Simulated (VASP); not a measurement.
# Al2Ru (P1) in VASP: a series of runs, part 2 of 2

VASP 6.6.1.

**3. Single point, PBEsol**

Input file INCAR:

```
  ALGO = Normal
  EDIFF = 1E-7
  ENCUT = 520
  GGA = PS
  ISIF = 2
  ISMEAR = 0
  LASPH = True
  LCHARG = False
  LREAL = False
  LWAVE = False
  NBANDS = 17
  NELM = 80
  PREC = Accurate
  SIGMA = 0.1
```

Input file KPOINTS:

```
k-points
0
Gamma
  2 2 4
```

Input file POSCAR:

```
Al2Ru
1.0
   -1.5807629707      1.5969807111      4.2558240651
    1.5463810982     -1.5467208207      4.2245396220
    1.5614469953      1.5274048453     -4.2372475064
Al Ru
2 1
Direct
    0.6367552543      0.6869735162      0.0161113137
    0.3120922035      0.3647170365      0.0264437770
    0.0003896391     -0.0061878737      0.0201273540
```

Potentials or basis: VASP PAW PBE potentials, release 64 (Al, Ru_pv).

Started as:

```
> cat potpaw_PBE.64/Al/POTCAR potpaw_PBE.64/Ru_pv/POTCAR > POTCAR
> mpirun -np 1 vasp_std > vasp.out
```

OUTCAR:

```text
EDIFF = 1E-7
   ENCUT = 520
   GGA = PS
   ISIF = 2
   ISMEAR = 0
   LASPH = True
   LREAL = False
   NELM = 80
   PREC = Accurate

 ion  position               nearest neighbor table
   1  0.637  0.687  0.016-   3 2.54   3 2.60   2 2.61   3 2.61   2 2.64   2 2.65   2 2.66   3 2.72
                             2 2.79   3 2.83
   2  0.312  0.365  0.026-   3 2.48   3 2.58   3 2.60   1 2.61   1 2.64   1 2.65   1 2.66   3 2.74
                             1 2.79   3 2.87
   3  0.000  0.994  0.020-   2 2.48   1 2.54   2 2.58   2 2.60   1 2.60   1 2.61   1 2.72   2 2.74
                             1 2.83   2 2.87

  LATTYP: Found a triclinic cell.
 ALAT       =     3.1245004882
 B/A-ratio  =     1.4016778738
 C/A-ratio  =     1.5225279593
 COS(alpha) =     0.0000895917
 COS(beta)  =     0.3218545664
 COS(gamma) =     0.7046161261

  Lattice vectors:

 A1 = (  -0.0193159754,   3.1243855564,   0.0185765587)
 A2 = (   3.0885121181,   3.1050695810,   0.0058686743)
 A3 = (  -1.5463810982,   1.5467208207,  -4.2245396220)

Analysis of symmetry for initial positions (statically):
=====================================================================
 Subroutine PRICEL returns:
 Original cell was already a primitive cell.

 Routine SETGRP: Setting up the symmetry group for a
 triclinic supercell.

 Subroutine GETGRP returns: Found  1 space group operations
 (whereof  1 operations were pure point group operations)
 out of a pool of  2 trial point group operations.

The static configuration has the point symmetry C_1 .

Analysis of symmetry for dynamics (positions and initial velocities):
=====================================================================
 Subroutine PRICEL returns:
 Original cell was already a primitive cell.

 Routine SETGRP: Setting up the symmetry group for a
 triclinic supercell.

 Subroutine GETGRP returns: Found  1 space group operations
 (whereof  1 operations were pure point group operations)
 out of a pool of  2 trial point group operations.

The dynamic configuration has the point symmetry C_1 .

 Subroutine INISYM returns: Found  1 space group operations
 (whereof  1 operations are pure point group operations),
 and found     1 'primitive' translations

----------------------------------------------------------------------------------------

                                     Primitive cell

  volume of cell :      41.1687

  direct lattice vectors                    reciprocal lattice vectors
    -1.580762971  1.596980711  4.255824065     0.002459555  0.319388222  0.116036550
     1.546381098 -1.546720821  4.224539622     0.322263580  0.001283506  0.119218415
     1.561446995  1.527404845 -4.237247506     0.323767420  0.322068112 -0.000596127

  length of vectors
     4.812608174  4.757139352  4.767111149     0.339822552  0.343610961  0.456676654

  position of ions in fractional coordinates (direct lattice)
     0.636755254  0.686973516  0.016111314
     0.312092204  0.364717036  0.026443777
     0.000389639  0.993812126  0.020127354

  ion indices of the primitive-cell ions
   primitive index   ion index
                 1           1
                 2           2
[... 26 lines left out ...]
 Found     12 irreducible k-points:

 Following reciprocal coordinates:
            Coordinates               Weight
  0.000000  0.000000  0.000000      1.000000
  0.500000 -0.000000 -0.000000      1.000000
  0.000000  0.500000  0.000000      1.000000
  0.500000  0.500000  0.000000      1.000000
 -0.000000  0.000000  0.250000      2.000000
  0.500000  0.000000  0.250000      2.000000
  0.000000  0.500000  0.250000      2.000000
  0.500000  0.500000  0.250000      2.000000
 -0.000000  0.000000  0.500000      1.000000
  0.500000 -0.000000  0.500000      1.000000
 -0.000000  0.500000  0.500000      1.000000
  0.500000  0.500000  0.500000      1.000000
   k-points           NKPTS =     12   k-points in BZ     NKDIM =     12   number of bands    NBANDS=     17
   number of dos      NEDOS =    301   number of ions     NIONS =      3
   total plane-waves  NPLWV =  46656
   dimension x,y,z NGX =    36 NGY =   36 NGZ =   36
   dimension x,y,z NGXF=    72 NGYF=   72 NGZF=   72
   ions per type =               2   1
   NGX,Y,Z   is equivalent  to a cutoff of  12.44, 12.58, 12.55 a.u.
   NGXF,Y,Z  is equivalent  to a cutoff of  24.87, 25.16, 25.11 a.u.
 SYSTEM =  unknown system
   PREC   = accura    normal or accurate (medium, high low for compatibility)
   ISTART =      0    job   : 0-new  1-cont  2-samecut
   ICHARG =      2    charge: 1-file 2-atom 10-const
   ISPIN  =      1    spin polarized calculation?
   LNONCOLLINEAR =      F non collinear calculations
   LSORBIT =      F    spin-orbit coupling
   LASPH  =      T    aspherical Exc in radial PAW
   ENCUT  =  520.0 eV  38.22 Ry    6.18 a.u.   8.95  8.85  8.86*2*pi/ulx,y,z
   NELM   =     80;   NELMIN=  2; NELMDL= -5     # of ELM steps
   EDIFF  = 0.1E-06   stopping-criterion for ELM
   LREAL  =      F    real-space projection
   EDIFFG = 0.1E-05   stopping-criterion for IOM
   NSW    =      0    number of steps for IOM
   IBRION =     -1    ionic relax: 0-MD 1-quasi-New 2-CG
   NFREE  =      0    steps in history (QN), initial steepest desc. (CG)
   ISIF   =      2    stress and relaxation
   ISYM   =      2    0-nonsym 1-usesym 2-fastsym
   POTIM  = 0.5000    time-step for ionic-motion
   TEBEG  =    0.0;   TEEND  =   0.0 temperature during run
   PSTRESS=    0.0 pullay stress
   NELECT =      20.0000    total number of electrons
   NUPDOWN=      -1.0000    fix difference up-down
   EMIN   =  10.00;   EMAX   =-10.00  energy-range for DOS
   EFERMI =   0.00;   METHOD = LEGACY
   ISMEAR =     0;   SIGMA  =   0.10  broadening in eV -4-tet -1-fermi 0-gaus
   EFERMI_NEDOS =   21; number of points for ismear=-14 and -15
   IALGO  =     38    algorithm
   IMIX   =      4    mixing-type and parameters
     AMIX     =   0.40;   BMIX     =  1.00
     AMIX_MAG =   1.60;   BMIX_MAG =  1.00
  volume/ion in A,a.u.               =      13.72        92.61
  Fermi-wavevector in a.u.,A,eV,Ry     =   1.286952  2.431987 22.534602  1.656246
  Thomas-Fermi vector in A             =   2.418996
   LORBIT       =      0    0 simple, 1 ext, 2 COOP (PROOUT), +10 PAW based schemes
   GGA     = PS    functional components
   LHFCALC =     F    Hartree Fock is set to
   AEXX    =    0.0000 exact exchange contribution
   IVDW    =     0    specifies the selected vdW correction
   LEPSILON=     F    determine dielectric tensor
   LRPA    =     F    only Hartree local field effects (RPA)
 non-spin polarized calculation
 Gauss-broadening in eV      SIGMA  =   0.10
  energy-cutoff  :      520.00
  volume of cell :       41.17
 maximum number of plane-waves:      1128
 NGX is ok and might be reduce to    36
   NGX = 17   NGY = 17   NGZ = 17

 number of electron      19.9999999 magnetization

 Free energy of the ion-electron system (eV)
  ---------------------------------------------------
  ext. energy  EPLUGINS =         0.00000000
  ---------------------------------------------------
  free energy    TOTEN  =       -20.16793983 eV

  energy without entropy =      -20.16351308  energy(sigma->0) =      -20.16572646

 E-fermi :  10.5363     XC(G=0): -12.0255

 val. band max:       10.4387609831   @ k =   0.5000   0.5000   0.0000
 cond. band min:      10.6564436634   @ k =   0.5000   0.5000   0.2500
 fundamental gap:      0.2176826804
 Fermi energy:        10.5363343946

 k-point     1 :       0.0000    0.0000    0.0000
  band No.  band energies     occupation
      1     -32.2446      2.00000
      2     -32.2286      2.00000
      3     -32.2084      2.00000
      4      -0.4517      2.00000
      5       5.1418      2.00000
      6       6.6686      2.00000
[... 217 lines left out ...]
      4       1.2189      2.00000
      5       2.2978      2.00000
      6       6.5103      2.00000
[... 9 lines left out ...]
     16      20.6127      0.00000
     17      21.1502      0.00000

------------------------ aborting loop because EDIFF is reached ----------------------------------------

  FORCE on cell =-STRESS in cart. coord.  units (eV):
  Direction    XX          YY          ZZ          XY          YZ          ZX
  --------------------------------------------------------------------------------------
  -------------------------------------------------------------------------------------
  Total        0.8663619      0.6004367     -1.8288323      0.0177905     -0.6294265      0.4055438
  in kB       33.7165315     23.3674223    -71.1733566      0.6923613    -24.4956293     15.7826990
  external PRESSURE =      -4.6964676 kB  Pullay stress =       0.0000000 kB

 VOLUME and BASIS-vectors are now :
 -----------------------------------------------------------------------------
  energy-cutoff  :      520.00
  volume of cell :       41.17
      direct lattice vectors                 reciprocal lattice vectors
    -1.580762971  1.596980711  4.255824065     0.002459555  0.319388222  0.116036550
     1.546381098 -1.546720821  4.224539622     0.322263580  0.001283506  0.119218415
     1.561446995  1.527404845 -4.237247506     0.323767420  0.322068112 -0.000596127

 POSITION                                       TOTAL-FORCE (eV/Angst)
 -----------------------------------------------------------------------------------
      0.08092     -0.02106      5.54380        -0.249879      0.442687     -1.027453
      0.11194     -0.02532      2.75692        -0.513729      0.290078      0.793074
      1.56762     -1.50579      4.11477         0.763608     -0.732765      0.234379
 -----------------------------------------------------------------------------------
    total drift:                                0.000030      0.000107      0.000062

  FREE ENERGIE OF THE ION-ELECTRON SYSTEM (eV)
  ---------------------------------------------------
  free  energy   TOTEN  =       -20.1679398293 eV

  energy  without entropy=      -20.1635130807  energy(sigma->0) =      -20.16572646
```

OSZICAR:

```text
N       E                     dE             d eps       ncg     rms          rms(c)
DAV:   1     0.115447379641E+03    0.11545E+03   -0.10212E+04   408   0.109E+03
DAV:   2    -0.189235886944E+02   -0.13437E+03   -0.13061E+03   469   0.293E+02
DAV:   3    -0.213158609166E+02   -0.23923E+01   -0.23805E+01   491   0.386E+01
DAV:   4    -0.213387565597E+02   -0.22896E-01   -0.22890E-01   533   0.389E+00
DAV:   5    -0.213391609215E+02   -0.40436E-03   -0.40432E-03   496   0.451E-01    0.138E+01
DAV:   6    -0.207125496608E+02    0.62661E+00   -0.78983E+00   422   0.230E+01    0.488E+00
DAV:   7    -0.202893632328E+02    0.42319E+00   -0.24002E+00   428   0.121E+01    0.326E+00
DAV:   8    -0.201800513337E+02    0.10931E+00   -0.18335E-01   438   0.403E+00    0.101E+00
DAV:   9    -0.201686255673E+02    0.11426E-01   -0.24098E-02   452   0.116E+00    0.374E-01
DAV:  10    -0.201679876484E+02    0.63792E-03   -0.28134E-03   455   0.503E-01    0.145E-01
DAV:  11    -0.201679458013E+02    0.41847E-04   -0.18365E-04   492   0.115E-01    0.356E-02
DAV:  12    -0.201679403263E+02    0.54750E-05   -0.23817E-05   498   0.425E-02    0.118E-02
DAV:  13    -0.201679399175E+02    0.40878E-06   -0.10361E-06   547   0.792E-03    0.295E-03
DAV:  14    -0.201679398293E+02    0.88183E-07   -0.33345E-07   475   0.474E-03
   1 F= -.20167940E+02 E0= -.20165726E+02  d E =-.442675E-02
```

stdout:

```text
POSCAR found type information on POSCAR AlRu
 POSCAR found :  2 types and       3 ions
 scaLAPACK will be used
 -----------------------------------------------------------------------------
|                                                                             |
|                                                                             |
|     You enforced a specific xc type in the INCAR file but a different       |
|     I HOPE YOU KNOW WHAT YOU ARE DOING!                                     |
|                                                                             |
 -----------------------------------------------------------------------------

 LDA part: xc-table for (Slater+PW92), standard interpolation
 POSCAR, INCAR and KPOINTS ok, starting setup
 FFT: planning ... GRIDC
 FFT: planning ... GRID_SOFT
 FFT: planning ... GRID
 WAVECAR not read
 entering main loop
```

Run time: 7.2 s. Hardware: 1 thread of Intel Xeon 6975P-C (Granite Rapids), shared host; peak memory 0.19 GiB.

Results:

| Property | Result |
| --- | --- |
| Free energy | -20.1679 eV |
| Pressure | -0.5 GPa |
| Largest force | 1.146 eV/Å |
| Band gap on the k mesh | 0.22 eV, indirect (least direct gap 0.25 eV) |

Forces in eV/Å, atoms in the order of the input:
```
Al  -0.250  0.443 -1.027
Al  -0.514  0.290  0.793
Ru   0.764 -0.733  0.234
```

Caveat: the k points lie up to 1.08 Å⁻¹ apart; the PAW data sets were made with another functional, which shifts forces and pressure a little. A k mesh can miss the band edges.
